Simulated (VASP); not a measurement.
# Sr (Fm-3m) in VASP: further runs

Sr is run at these levels: PBEsol; tasks: single point, relaxation of cell and atoms.

All numbers are computed with VASP 6.6.1; they aren't measurements. Logs are shortened: lines on timing, memory, paths and dates and some standing lists are left out, and cuts for length are marked.

## (1) The cell of the first run

It takes space group Fm-3m (No. 225, cubic). Conventional cell: a = 4.730 Å, b = 4.730 Å, c = 4.730 Å, α = 90.00°, β = 90.00°, γ = 90.00°. Within 4.4 Å of Sr (site symmetry m-3m) lie 12 Sr at 3.34 Å.

## (2) Single point, PBEsol

File INCAR:

```
PREC = Accurate ; ENCUT = 500
EDIFF = 1E-6 ; ISMEAR = 0
SIGMA = 0.1 ; LREAL = False
LASPH = True ; NELM = 120
ALGO = Normal ; ISIF = 2
LWAVE = False ; LCHARG = False
GGA = PS ; NBANDS = 11
GGA_COMPAT = False
```

File KPOINTS:

```
regular mesh
0
Gamma
  6 6 6
```

File POSCAR:

```
Sr
1.0
    0.0000000000      2.3649955712      2.3649955712
    2.3649955712      0.0000000000      2.3649955712
    2.3649955712      2.3649955712      0.0000000000
Sr
1
Direct
    0.0000000000      0.0000000000      0.0000000000
```

Potentials or basis: VASP PAW PBE potentials, release 64 (Sr_sv).

On the command line:

```sh
$ cat potpaw_PBE.64/Sr_sv/POTCAR > POTCAR
$ mpirun -np 1 vasp_std > vasp.out
```

OUTCAR:

```text
PREC = Accurate
   ENCUT = 500
   EDIFF = 1E-6
   ISMEAR = 0
   LREAL = False
   LASPH = True
   NELM = 120
   ISIF = 2
   GGA = PS

 ion  position               nearest neighbor table
   1  0.000  0.000  0.000-

  LATTYP: Found a face centered cubic cell.
 ALAT       =     4.7299911424

  Lattice vectors:

 A1 = (   0.0000000000,   2.3649955712,   2.3649955712)
 A2 = (   2.3649955712,   0.0000000000,   2.3649955712)
 A3 = (   2.3649955712,   2.3649955712,   0.0000000000)

Analysis of symmetry for initial positions (statically):
=====================================================================
 Subroutine PRICEL returns:
 Original cell was already a primitive cell.

 Routine SETGRP: Setting up the symmetry group for a
 face centered cubic supercell.

 Subroutine GETGRP returns: Found 48 space group operations
 (whereof 48 operations were pure point group operations)
 out of a pool of 48 trial point group operations.

The static configuration has the point symmetry O_h .

Analysis of symmetry for dynamics (positions and initial velocities):
=====================================================================
 Subroutine PRICEL returns:
 Original cell was already a primitive cell.

 Routine SETGRP: Setting up the symmetry group for a
 face centered cubic supercell.

 Subroutine GETGRP returns: Found 48 space group operations
 (whereof 48 operations were pure point group operations)
 out of a pool of 48 trial point group operations.

The dynamic configuration has the point symmetry O_h .

 Subroutine INISYM returns: Found 48 space group operations
 (whereof 48 operations are pure point group operations),
 and found     1 'primitive' translations

----------------------------------------------------------------------------------------

                                     Primitive cell

  volume of cell :      26.4558

  direct lattice vectors                    reciprocal lattice vectors
     0.000000000  2.364995571  2.364995571    -0.211416886  0.211416886  0.211416886
     2.364995571  0.000000000  2.364995571     0.211416886 -0.211416886  0.211416886
     2.364995571  2.364995571  0.000000000     0.211416886  0.211416886 -0.211416886

  length of vectors
     3.344608812  3.344608812  3.344608812     0.366184789  0.366184789  0.366184789

  position of ions in fractional coordinates (direct lattice)
     0.000000000  0.000000000  0.000000000

  ion indices of the primitive-cell ions
   primitive index   ion index
                 1           1

----------------------------------------------------------------------------------------

 KPOINTS: regular mesh

Automatic generation of k-mesh.
 Grid dimensions read from file:
 generate k-points for:    6    6    6

 Generating k-lattice:

  Cartesian coordinates                     Fractional coordinates (reciprocal lattice)
    -0.035236148  0.035236148  0.035236148     0.166666667  0.000000000  0.000000000
     0.035236148 -0.035236148  0.035236148     0.000000000  0.166666667  0.000000000
     0.035236148  0.035236148 -0.035236148     0.000000000  0.000000000  0.166666667

  Length of vectors
     0.061030798  0.061030798  0.061030798

  Shift w.r.t. Gamma in fractional coordinates (k-lattice)
     0.000000000  0.000000000  0.000000000

 Subroutine IBZKPT returns following result:
 ===========================================

 Found     16 irreducible k-points:

 Following reciprocal coordinates:
            Coordinates               Weight
  0.000000  0.000000  0.000000      1.000000
  0.166667  0.000000  0.000000      8.000000
  0.333333  0.000000  0.000000      8.000000
  0.500000  0.000000  0.000000      4.000000
  0.166667  0.166667  0.000000      6.000000
  0.333333  0.166667  0.000000     24.000000
[... 8 lines left out ...]
 -0.333333  0.333333  0.166667     24.000000
 -0.333333  0.500000  0.166667     12.000000
   k-points           NKPTS =     16   k-points in BZ     NKDIM =     16   number of bands    NBANDS=     11
   number of dos      NEDOS =    301   number of ions     NIONS =      1
   total plane-waves  NPLWV =  13824
   dimension x,y,z NGX =    24 NGY =   24 NGZ =   24
   dimension x,y,z NGXF=    48 NGYF=   48 NGZF=   48
   ions per type =               1
   NGX,Y,Z   is equivalent  to a cutoff of  11.93, 11.93, 11.93 a.u.
   NGXF,Y,Z  is equivalent  to a cutoff of  23.86, 23.86, 23.86 a.u.
 SYSTEM =  unknown system
   PREC   = accura    normal or accurate (medium, high low for compatibility)
   ISTART =      0    job   : 0-new  1-cont  2-samecut
   ICHARG =      2    charge: 1-file 2-atom 10-const
   ISPIN  =      1    spin polarized calculation?
   LNONCOLLINEAR =      F non collinear calculations
   LSORBIT =      F    spin-orbit coupling
   LASPH  =      T    aspherical Exc in radial PAW
   ENCUT  =  500.0 eV  36.75 Ry    6.06 a.u.   6.10  6.10  6.10*2*pi/ulx,y,z
   NELM   =    120;   NELMIN=  2; NELMDL= -5     # of ELM steps
   EDIFF  = 0.1E-05   stopping-criterion for ELM
   LREAL  =      F    real-space projection
   EDIFFG = 0.1E-04   stopping-criterion for IOM
   NSW    =      0    number of steps for IOM
   IBRION =     -1    ionic relax: 0-MD 1-quasi-New 2-CG
   NFREE  =      0    steps in history (QN), initial steepest desc. (CG)
   ISIF   =      2    stress and relaxation
   ISYM   =      2    0-nonsym 1-usesym 2-fastsym
   POTIM  = 0.5000    time-step for ionic-motion
   TEBEG  =    0.0;   TEEND  =   0.0 temperature during run
   PSTRESS=    0.0 pullay stress
   NELECT =      10.0000    total number of electrons
   NUPDOWN=      -1.0000    fix difference up-down
   EMIN   =  10.00;   EMAX   =-10.00  energy-range for DOS
   EFERMI =   0.00;   METHOD = LEGACY
   ISMEAR =     0;   SIGMA  =   0.10  broadening in eV -4-tet -1-fermi 0-gaus
   EFERMI_NEDOS =   21; number of points for ismear=-14 and -15
   IALGO  =     38    algorithm
   IMIX   =      4    mixing-type and parameters
     AMIX     =   0.40;   BMIX     =  1.00
     AMIX_MAG =   1.60;   BMIX_MAG =  1.00
  volume/ion in A,a.u.               =      26.46       178.53
  Fermi-wavevector in a.u.,A,eV,Ry     =   1.183681  2.236832 19.063117  1.401100
  Thomas-Fermi vector in A             =   2.319910
   LORBIT       =      0    0 simple, 1 ext, 2 COOP (PROOUT), +10 PAW based schemes
   GGA     = PS    functional components
   LHFCALC =     F    Hartree Fock is set to
   AEXX    =    0.0000 exact exchange contribution
   IVDW    =     0    specifies the selected vdW correction
   LEPSILON=     F    determine dielectric tensor
   LRPA    =     F    only Hartree local field effects (RPA)
 non-spin polarized calculation
 Gauss-broadening in eV      SIGMA  =   0.10
  energy-cutoff  :      500.00
  volume of cell :       26.46
 maximum number of plane-waves:       692
   NGX = 13   NGY = 13   NGZ = 13

 number of electron      10.0000000 magnetization

 Free energy of the ion-electron system (eV)
  ---------------------------------------------------
  ext. energy  EPLUGINS =         0.00000000
  ---------------------------------------------------
  free energy    TOTEN  =        -0.67884306 eV

  energy without entropy =       -0.66867746  energy(sigma->0) =       -0.67376026

 E-fermi :   4.6151     XC(G=0): -10.1266

 val. band max:        4.6009463705   @ k =   0.5000   0.3333   0.0000
 cond. band min:       4.7045103808   @ k =  -0.3333   0.3333   0.1667
 fundamental gap:      0.1035640102
 Fermi energy:         4.6151203418

 k-point     1 :       0.0000    0.0000    0.0000
  band No.  band energies     occupation
      1     -30.9125      2.00000
      2     -12.0500      2.00000
      3     -12.0500      2.00000
      4     -12.0500      2.00000
      5       0.5933      2.00000
      6       7.7797      0.00000
      7       7.7797      0.00000
      8       7.7797      0.00000
      9      10.9228      0.00000
     10      10.9228      0.00000
     11      14.4323      0.00000

 k-point     2 :       0.1667    0.0000    0.0000
  band No.  band energies     occupation
      1     -30.8378      2.00000
      2     -12.5833      2.00000
      3     -12.1081      2.00000
      4     -12.1081      2.00000
      5       1.5382      2.00000
      6       6.8567      0.00000
      7       8.1245      0.00000
      8       8.1245      0.00000
      9      10.4532      0.00000
     10      10.4532      0.00000
     11      15.6666      0.00000

 k-point     3 :       0.3333    0.0000    0.0000
  band No.  band energies     occupation
      1     -30.6835      2.00000
      2     -13.5241      2.00000
      3     -12.2208      2.00000
      4     -12.2208      2.00000
      5       2.9368      2.00000
      6       6.5780      0.00000
      7       7.7963      0.00000
      8       7.7963      0.00000
      9      11.6344      0.00000
     10      11.6344      0.00000
     11      14.1857      0.00000

 k-point     4 :       0.5000    0.0000    0.0000
  band No.  band energies     occupation
      1     -30.6038      2.00000
      2     -13.9498      2.00000
      3     -12.2754      2.00000
      4     -12.2754      2.00000
      5       3.1250      2.00000
      6       7.4078      0.00000
      7       7.4237      0.00000
      8       7.4237      0.00000
      9      13.2944      0.00000
     10      13.2944      0.00000
     11      14.2086      0.00000
[... 127 lines left out ...]
 k-point    14 :       0.5000    0.3333    0.1667
  band No.  band energies     occupation
      1     -30.5810      2.00000
      2     -13.4803      2.00000
      3     -12.8163      2.00000
      4     -12.4533      2.00000
      5       4.2684      2.00000
      6       5.3812      0.00000
      7       6.2013      0.00000
      8       9.7539      0.00000
      9      11.0758      0.00000
     10      14.4107      0.00000
     11      16.9371      0.00000

 k-point    15 :      -0.3333    0.3333    0.1667
  band No.  band energies     occupation
      1     -30.5279      2.00000
      2     -13.5263      2.00000
      3     -13.0477      2.00000
      4     -12.5608      2.00000
      5       4.7045      0.20617
      6       5.2212      0.00000
      7       6.5749      0.00000
      8       9.1855      0.00000
      9      12.3865      0.00000
     10      14.9376      0.00000
     11      15.5081      0.00000

 k-point    16 :      -0.3333    0.5000    0.1667
  band No.  band energies     occupation
      1     -30.5026      2.00000
      2     -13.5462      2.00000
      3     -12.9997      2.00000
      4     -12.7445      2.00000
      5       3.7549      2.00000
      6       4.9832      0.00000
      7       7.5344      0.00000
      8       9.8781      0.00000
      9      14.0581      0.00000
     10      15.2661      0.00000
     11      15.4947      0.00000

------------------------ aborting loop because EDIFF is reached ----------------------------------------

  FORCE on cell =-STRESS in cart. coord.  units (eV):
  Direction    XX          YY          ZZ          XY          YZ          ZX
  --------------------------------------------------------------------------------------
  -------------------------------------------------------------------------------------
  Total        3.6687332      3.6687332      3.6687332     -0.0000000     -0.0000000      0.0000000
  in kB      222.1803855    222.1803855    222.1803855     -0.0000000     -0.0000000      0.0000000
  external PRESSURE =     222.1803855 kB  Pullay stress =       0.0000000 kB

 VOLUME and BASIS-vectors are now :
 -----------------------------------------------------------------------------
  energy-cutoff  :      500.00
  volume of cell :       26.46
      direct lattice vectors                 reciprocal lattice vectors
     0.000000000  2.364995571  2.364995571    -0.211416886  0.211416886  0.211416886
     2.364995571  0.000000000  2.364995571     0.211416886 -0.211416886  0.211416886
     2.364995571  2.364995571  0.000000000     0.211416886  0.211416886 -0.211416886

 POSITION                                       TOTAL-FORCE (eV/Angst)
 -----------------------------------------------------------------------------------
      0.00000      0.00000      0.00000         0.000000     -0.000000      0.000000
 -----------------------------------------------------------------------------------
    total drift:                               -0.000000      0.000000      0.000000

  FREE ENERGIE OF THE ION-ELECTRON SYSTEM (eV)
  ---------------------------------------------------
  free  energy   TOTEN  =        -0.6788430578 eV

  energy  without entropy=       -0.6686774565  energy(sigma->0) =       -0.67376026
```

Run time: 5.2 s. Hardware: 1 thread of AMD EPYC 7R13 (Zen 3), shared host; peak memory 0.11 GiB.

Results:

| Property | Result |
| --- | --- |
| Free energy | -0.6788 eV |
| Pressure | 22.2 GPa |
| Band gap on the k mesh | zero (bands 5 and 6 overlap by 0.78 eV) |

Caveat: the k points lie up to 0.38 Å⁻¹ apart, too coarse for converged energies and pressures of a metal; the PAW data sets were made with another functional, which shifts forces and pressure a little.

## (3) Single point, PBEsol

This run uses another cell than the first one, of 51.25 Å³/atom.

File INCAR:

```
SYSTEM = Sr
PREC     = Accurate       ! precision mode
ENCUT    = 500            ! plane-wave cutoff, eV
EDIFF    = 1E-6           ! SCF threshold, eV
ISMEAR   = 0              ! smearing method
SIGMA    = 0.1            ! smearing width, eV
LREAL    = .FALSE.        ! projectors in reciprocal space
LASPH    = .TRUE.         ! aspherical terms in the spheres
NELM     = 120            ! most SCF steps
ALGO     = Normal         ! electronic algorithm
ISIF     = 2              ! what is computed and relaxed
LWAVE    = .FALSE.        ! write WAVECAR
LCHARG   = .TRUE.         ! write CHGCAR
GGA      = PS             ! functional
LELF     = .TRUE.         ! ELF
LVHAR    = .TRUE.       
NBANDS   = 11             ! bands
GGA_COMPAT= .FALSE.
```

File KPOINTS:

```
Automatic mesh
0
G
  8 8 8
  0 0 0
```

File POSCAR:

```
Sr
1.0
    0.0000000000      2.9481317876      2.9481317876
    2.9481317876      0.0000000000      2.9481317876
    2.9481317876      2.9481317876      0.0000000000
Sr
1
Direct
    0.0000000000      0.0000000000      0.0000000000
```

Potentials or basis: VASP PAW PBE potentials, release 64 (Sr_sv).

On the command line:

```sh
$ cat potpaw_PBE.64/Sr_sv/POTCAR > POTCAR
$ mpirun -np 1 vasp_std > vasp.out
```

OUTCAR:

```text
SYSTEM = Sr
   PREC = Accurate
   ENCUT = 500
   EDIFF = 1E-6
   ISMEAR = 0
   LREAL = .FALSE.
   LASPH = .TRUE.
   NELM = 120
   ISIF = 2
   GGA = PS

 ion  position               nearest neighbor table
   1  0.000  0.000  0.000-

  LATTYP: Found a face centered cubic cell.
 ALAT       =     5.8962635752

  Lattice vectors:

 A1 = (   0.0000000000,   2.9481317876,   2.9481317876)
 A2 = (   2.9481317876,   0.0000000000,   2.9481317876)
 A3 = (   2.9481317876,   2.9481317876,   0.0000000000)

Analysis of symmetry for initial positions (statically):
=====================================================================
 Subroutine PRICEL returns:
 Original cell was already a primitive cell.

 Routine SETGRP: Setting up the symmetry group for a
 face centered cubic supercell.

 Subroutine GETGRP returns: Found 48 space group operations
 (whereof 48 operations were pure point group operations)
 out of a pool of 48 trial point group operations.

The static configuration has the point symmetry O_h .

Analysis of symmetry for dynamics (positions and initial velocities):
[... 167 lines left out ...]
      2     -16.5494      2.00000
      3     -16.5494      2.00000
      4     -16.5494      2.00000
      5      -2.0276      2.00000
      6       4.1451      0.00000
      7       4.1451      0.00000
      8       4.1451      0.00000
      9       5.7366      0.00000
     10       5.7366      0.00000
     11       9.0717      0.00000
[... 309 lines left out ...]
 k-point    24 :      -0.3750    0.2500    0.1250
  band No.  band energies     occupation
      1     -34.6398      2.00000
      2     -16.7695      2.00000
      3     -16.6506      2.00000
      4     -16.6051      2.00000
      5       1.2766      2.00000
      6       1.8039      0.35288
      7       3.0997      0.00000
      8       4.4923      0.00000
      9       6.3261      0.00000
     10       7.1706      0.00000
     11       7.3589      0.00000

 [... further k-points ...]

------------------------ aborting loop because EDIFF is reached ----------------------------------------

  FORCE on cell =-STRESS in cart. coord.  units (eV):
  Direction    XX          YY          ZZ          XY          YZ          ZX
  --------------------------------------------------------------------------------------
  -------------------------------------------------------------------------------------
  Total        0.0444243      0.0444243      0.0444243      0.0000000     -0.0000000      0.0000000
  in kB        1.3888670      1.3888670      1.3888670      0.0000000     -0.0000000      0.0000000
  external PRESSURE =       1.3888670 kB  Pullay stress =       0.0000000 kB

 VOLUME and BASIS-vectors are now :
 -----------------------------------------------------------------------------
  energy-cutoff  :      500.00
  volume of cell :       51.25
      direct lattice vectors                 reciprocal lattice vectors
     0.000000000  2.948131788  2.948131788    -0.169598931  0.169598931  0.169598931
     2.948131788  0.000000000  2.948131788     0.169598931 -0.169598931  0.169598931
     2.948131788  2.948131788  0.000000000     0.169598931  0.169598931 -0.169598931

 POSITION                                       TOTAL-FORCE (eV/Angst)
 -----------------------------------------------------------------------------------
      0.00000      0.00000      0.00000        -0.000000     -0.000000     -0.000000
 -----------------------------------------------------------------------------------
    total drift:                               -0.000000     -0.000000     -0.000000

  FREE ENERGIE OF THE ION-ELECTRON SYSTEM (eV)
  ---------------------------------------------------
  free  energy   TOTEN  =        -1.8473321067 eV

  energy  without entropy=       -1.8445566062  energy(sigma->0) =       -1.84594436
```

It took 15 s on 1 thread of AMD EPYC 7R13 (Zen 3), shared host; peak memory 0.14 GiB.

Results:

* Free energy: -1.8473 eV
* Pressure: 0.1 GPa

Caveat: the PAW data sets were made with another functional, which shifts forces and pressure a little.

[end of part 1 of 2]
